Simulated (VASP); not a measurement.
Input of a VASP 6.6.1 run:

File INCAR:

```
PREC = Accurate
ENCUT = 520
EDIFF = 1E-6
ISMEAR = 0
SIGMA = 0.1
LREAL = F
LASPH = T
NELM = 80
ALGO = Normal
ISIF = 2
LWAVE = F
LCHARG = F
GGA = PE
NBANDS = 28
```

The input KPOINTS:

```
Automatic mesh
0
Gamma
  12 12 12
```

File POSCAR:

```
Ge
1.0
    1.9617371795     -4.9436501245      0.0000000000
    1.9617371795      4.9436501245      0.0000000000
    0.0000000000      0.0000000000      3.8613649738
Ge
3
Direct
    0.1719940614      0.8280059386      0.0000000000
    0.8280059386      0.1719940614      0.0000000000
    0.0000000000      0.0000000000      0.5000000000
```

Potentials or basis: VASP PAW PBE potentials, release 64 (Ge_d).

The run is started by

```bash
$ cat potpaw_PBE.64/Ge_d/POTCAR > POTCAR
$ mpirun -np 1 vasp_std > vasp.out
```

Question: Predict the pressure.

Answer: 0.0 GPa.

Question: Estimate the band gap on the k mesh.

Answer: Zero (bands 21 and 22 overlap by 2.81 eV).

Forces in eV/Å, atoms in the order of the input:
```
Ge   0.000 -0.003  0.000
Ge   0.000  0.003  0.000
Ge   0.000  0.000  0.000
```

The PBE single point behind this (3 atoms in its input) took 7.9 min on one MPI rank of Intel Xeon 8481C. The host was shared with other jobs, which can slow a run.
